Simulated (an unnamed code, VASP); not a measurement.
# Two plane-wave programs on Mo2H3

```xyz
5
Lattice="3.0135 0.0000 0.0000 -1.5068 2.6098 0.0000 0.0000 0.0000 4.9562" Properties=species:S:1:pos:R:3 pbc="T T T"
H     1.5068    0.8699    1.9008
H     0.0000    1.7399    3.0554
H     0.0000    0.0000    0.0000
Mo    1.5068    0.8699    3.8428
Mo    0.0000    1.7399    1.1134
```

Change from the starting cell: species swapped into the Dy2O3 type (P-3m1, No. 164).

Alike in both runs: task relaxation of cell and atoms; functional PBE; k mesh 12 × 12 × 8; occupations gaussian, width 0.1 eV; no spin polarisation.

```csv
,VASP,unnamed code
version,VASP 6.6.1,unnamed code
potentials or method,"VASP PAW PBE potentials, release 64 (H, Mo_sv), cutoff 600 eV","scalar-relativistic, plane waves, PAW"
valence electrons in the cell,31,31
```

```csv
,VASP,unnamed code,unnamed code less VASP
"gap on the k mesh at the Fermi level, each at its own relaxed structure (eV)",none,none,-
relaxed volume (Å³/atom),7.80,7.79,-0.010
relaxed length of the cell vector where the two differ most in proportion (Å),4.920,4.917,-0.0028
```

A gap of «none» marks a metal or a gap that the smearing closes.

Time and hardware:

|  | VASP | unnamed code |
| --- | --- | --- |
| wall time | not given | 67 s |
| run on | 1 core | 1 thread |
| processor | AMD EPYC 9R45 (Zen 5) | Intel Xeon Platinum 8259CL (Skylake/Cascade Lake) |
| launch command | `mpirun -np 1 vasp_std > vasp.out` | `dft run input.yaml --threads 1 --pin off --max-ram 2560MiB --backend cpu --events-out ev --progress --plain --runs-dir out` |

Each time is that of a single run on a shared host, so it is rough. The unnamed code's time covers its whole relaxation, of 7 steps. The unnamed code was a development build. These times show the scale of the cost.
